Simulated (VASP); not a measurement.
# WC (P-6m2) in VASP: further runs, part 2 of 2

VASP 6.6.1. Earlier steps stand in the parts before.

**4. Single point, LDA (10.53 Å³/atom)**

This run uses another cell than the first one, of 10.53 Å³/atom.

The input, INCAR:

```
SYSTEM = WC
PREC = Accurate
ENCUT = 1300
EDIFF = 1E-6
ISMEAR = 0
SIGMA = 0.05
LREAL = .False.
LASPH = .True.
NELM = 120
ALGO = Normal
ISIF = 2
LWAVE = .False.
LCHARG = .False.
NBANDS = 16
GGA_COMPAT = .False.
```

The input, KPOINTS:

```
regular mesh
0
Gamma
  10 10 8
  0 0 0
```

The input, POSCAR:

```
WC
1.0
    2.9264767877      0.0000000000      0.0000000000
   -1.4632383939      2.5344032417      0.0000000000
    0.0000000000      0.0000000000      2.8403268229
W C
1 1
Direct
    0.0000000000      0.0000000000      0.0000000000
    0.6666666667      0.3333333333      0.5000000000
```

Potentials or basis: VASP PAW LDA potentials, release 64 (W_sv, C_h).

Launch:

```sh
cat potpaw_LDA.64/W_sv/POTCAR potpaw_LDA.64/C_h/POTCAR > POTCAR
mpirun -np 1 vasp_std > vasp.out
```

OUTCAR:

```text
SYSTEM = WC
   PREC = Accurate
   ENCUT = 1300
   EDIFF = 1E-6
   ISMEAR = 0
   LREAL = .False.
   LASPH = .True.
   NELM = 120
   ISIF = 2

 ion  position               nearest neighbor table
   1  0.000  0.000  0.000-   2 2.21   2 2.21   2 2.21   2 2.21   2 2.21   2 2.21
   2  0.667  0.333  0.500-   1 2.21   1 2.21   1 2.21   1 2.21   1 2.21   1 2.21

  LATTYP: Found a hexagonal cell.
 ALAT       =     2.9264767877
 C/A-ratio  =     0.9705618834

  Lattice vectors:

 A1 = (   2.9264767877,   0.0000000000,   0.0000000000)
 A2 = (  -1.4632383939,   2.5344032417,   0.0000000000)
 A3 = (   0.0000000000,   0.0000000000,   2.8403268229)

Analysis of symmetry for initial positions (statically):
=====================================================================
 Subroutine PRICEL returns:
 Original cell was already a primitive cell.

 Routine SETGRP: Setting up the symmetry group for a
 hexagonal supercell.

 Subroutine GETGRP returns: Found 12 space group operations
 (whereof 12 operations were pure point group operations)
 out of a pool of 24 trial point group operations.

The static configuration has the point symmetry D_3h.

Analysis of symmetry for dynamics (positions and initial velocities):
=====================================================================
 Subroutine PRICEL returns:
 Original cell was already a primitive cell.

 Routine SETGRP: Setting up the symmetry group for a
 hexagonal supercell.

 Subroutine GETGRP returns: Found 12 space group operations
 (whereof 12 operations were pure point group operations)
 out of a pool of 24 trial point group operations.

The dynamic configuration has the point symmetry D_3h.

 Subroutine INISYM returns: Found 12 space group operations
 (whereof 12 operations are pure point group operations),
 and found     1 'primitive' translations

----------------------------------------------------------------------------------------

                                     Primitive cell

  volume of cell :      21.0663

[... 110 lines left out ...]
  Fermi-wavevector in a.u.,A,eV,Ry     =   1.553469  2.935631 32.834482  2.413266
  Thomas-Fermi vector in A             =   2.657695
   LORBIT       =      0    0 simple, 1 ext, 2 COOP (PROOUT), +10 PAW based schemes
   GGA     = CA    functional components
   LHFCALC =     F    Hartree Fock is set to
   AEXX    =    0.0000 exact exchange contribution
   IVDW    =     0    specifies the selected vdW correction
   LEPSILON=     F    determine dielectric tensor
   LRPA    =     F    only Hartree local field effects (RPA)
 non-spin polarized calculation
 Gauss-broadening in eV      SIGMA  =   0.05
  energy-cutoff  :     1300.00
  volume of cell :       21.07
 maximum number of plane-waves:      2284
 NGX is ok and might be reduce to    36

 number of electron      18.0000000 magnetization

 Free energy of the ion-electron system (eV)
  ---------------------------------------------------
  ext. energy  EPLUGINS =         0.00000000
  ---------------------------------------------------
  free energy    TOTEN  =       -24.68470708 eV

  energy without entropy =      -24.68434768  energy(sigma->0) =      -24.68452738

 E-fermi :  11.1040     XC(G=0): -13.9366

 val. band max:       11.0937531149   @ k =   0.4000   0.2000   0.0000
 cond. band min:      11.1314922528   @ k =   0.5000   0.0000   0.3750
 fundamental gap:      0.0377391378
 Fermi energy:        11.1040452891

 k-point     1 :       0.0000    0.0000    0.0000
  band No.  band energies     occupation
      1     -62.4917      2.00000
      2     -26.7287      2.00000
      3     -26.6397      2.00000
      4     -26.6397      2.00000
      5      -3.0927      2.00000
      6       6.8455      2.00000
[... 433 lines left out ...]
      3     -26.8526      2.00000
      4     -26.7278      2.00000
      5       0.3182      2.00000
      6       4.3073      2.00000
[... 8 lines left out ...]
     15      24.2159      0.00000
     16      28.2348      0.00000

 [... further k-points ...]

------------------------ aborting loop because EDIFF is reached ----------------------------------------

  FORCE on cell =-STRESS in cart. coord.  units (eV):
  Direction    XX          YY          ZZ          XY          YZ          ZX
  --------------------------------------------------------------------------------------
  -------------------------------------------------------------------------------------
  Total       -1.7162972     -1.7162972     -1.6658040      0.0000000     -0.0000000      0.0000000
  in kB     -130.5310924   -130.5310924   -126.6908813      0.0000000     -0.0000000      0.0000000
  external PRESSURE =    -129.2510220 kB  Pullay stress =       0.0000000 kB

 VOLUME and BASIS-vectors are now :
 -----------------------------------------------------------------------------
  energy-cutoff  :     1300.00
  volume of cell :       21.07
      direct lattice vectors                 reciprocal lattice vectors
     2.926476788  0.000000000  0.000000000     0.341707819  0.197285101  0.000000000
    -1.463238394  2.534403242  0.000000000     0.000000000  0.394570202  0.000000000
     0.000000000  0.000000000  2.840326823     0.000000000  0.000000000  0.352072160

 POSITION                                       TOTAL-FORCE (eV/Angst)
 -----------------------------------------------------------------------------------
      0.00000      0.00000      0.00000         0.000000     -0.000000      0.000000
      1.46324      0.84480      1.42016        -0.000000      0.000000      0.000000
 -----------------------------------------------------------------------------------
    total drift:                               -0.000000      0.000000      0.000000

  FREE ENERGIE OF THE ION-ELECTRON SYSTEM (eV)
  ---------------------------------------------------
  free  energy   TOTEN  =       -24.6847070825 eV

  energy  without entropy=      -24.6843476821  energy(sigma->0) =      -24.68452738
```

OSZICAR:

```text
N       E                     dE             d eps       ncg     rms          rms(c)
DAV:   1     0.170776447137E+03    0.17078E+03   -0.15984E+04  2240   0.241E+03
DAV:   2    -0.210761890752E+02   -0.19185E+03   -0.18476E+03  2728   0.505E+02
DAV:   3    -0.277108705495E+02   -0.66347E+01   -0.65706E+01  2464   0.774E+01
DAV:   4    -0.277668587173E+02   -0.55988E-01   -0.55969E-01  2920   0.789E+00
DAV:   5    -0.277672151418E+02   -0.35642E-03   -0.35642E-03  2480   0.648E-01    0.317E+01
DAV:   6    -0.248129897274E+02    0.29542E+01   -0.57587E+00  3160   0.256E+01    0.807E+00
DAV:   7    -0.247207885745E+02    0.92201E-01   -0.47032E-01  2408   0.575E+00    0.607E+00
DAV:   8    -0.246864886826E+02    0.34300E-01   -0.89113E-02  2544   0.244E+00    0.101E+00
DAV:   9    -0.246848933649E+02    0.15953E-02   -0.41347E-03  2392   0.507E-01    0.104E-01
DAV:  10    -0.246847061925E+02    0.18717E-03   -0.41033E-04  2792   0.238E-01    0.414E-02
DAV:  11    -0.246847079679E+02   -0.17753E-05   -0.15368E-05  2552   0.359E-02    0.865E-03
DAV:  12    -0.246847070825E+02    0.88536E-06   -0.31234E-06  2520   0.153E-02
   1 F= -.24684707E+02 E0= -.24684527E+02  d E =-.359400E-03
```

Wall time 76 s (1 thread of AMD EPYC 7R32 (Zen 2), shared host); peak memory 0.22 GiB.

Results:

| Item | Value |
| --- | --- |
| Free energy | -24.6847 eV |
| Pressure | -12.9 GPa |
| Band gap on the k mesh | zero (bands 9 and 10 overlap by 1.16 eV) |

Stress tensor (GPa, compression positive):
```
-13.05   0.00   0.00
  0.00 -13.05   0.00
  0.00   0.00 -12.67
```

Levels at points of the mesh, in eV from the Fermi level:
```tsv
k point	band 5	band 6	band 7	band 8	band 9	band 10	band 11	band 12	band 13	band 14
(0.00, 0.00, 0.00)	-14.20	-4.26	-3.34	-3.34	0.14	3.09	3.09	5.51	5.51	6.33
(0.50, 0.00, 0.00)	-10.90	-6.93	-3.53	-3.53	-0.49	2.24	4.34	4.68	6.73	9.68
(0.00, 0.00, 0.50)	-10.16	-8.52	-2.07	-2.07	-0.62	-0.62	3.65	4.39	4.39	9.86
(0.50, 0.00, 0.50)	-11.07	-6.37	-4.31	-4.09	0.31	4.24	5.17	6.52	8.94	9.92
```

Caveat: the cell stands under tension; spin-orbit coupling is left out, which moves the levels of the heavy elements.

**5. The runs side by side**

| task | level | potentials or basis | cell | cutoff (eV) | gap on the mesh (eV) | pressure (GPa) |
| --- | --- | --- | --- | --- | --- | --- |
| relaxation of shape and atoms at fixed volume | LDA | VASP PAW LDA potentials, release 64 (W_sv, C) | relaxed from a = 2.883, b = 2.883, c = 2.815 Å, angles 90.0, 90.0, 120.0°, 2 atoms | 600 | none | 2.6 |
| single point | revPBE+D3(BJ) | VASP PAW PBE potentials, release 64 (W_sv, C) | a = 2.883, b = 2.883, c = 2.816 Å, angles 90.0, 90.0, 120.0°, 2 atoms | 600 | none | 5.4 |
| single point | LDA | VASP PAW LDA potentials, release 64 (W_sv, C_h) | a = 2.926, b = 2.926, c = 2.840 Å, angles 90.0, 90.0, 120.0°, 2 atoms | 1300 | none | -12.9 |

Alike in all rows: no spin polarisation; k mesh 10 × 10 × 8; smearing gaussian 0.05 eV.

Caveats: spin-orbit coupling is left out, which moves the levels of the heavy elements; the cell stands under pressure (at least some runs); the PAW data sets were made with another functional, which shifts forces and pressure a little (at least some runs); the cell stands under tension (at least some runs).

Total energies depend on the potentials used, so only differences within one code and one set of settings carry meaning.

The gap in the log of VASP goes by the Fermi energy; the results here count the filled bands.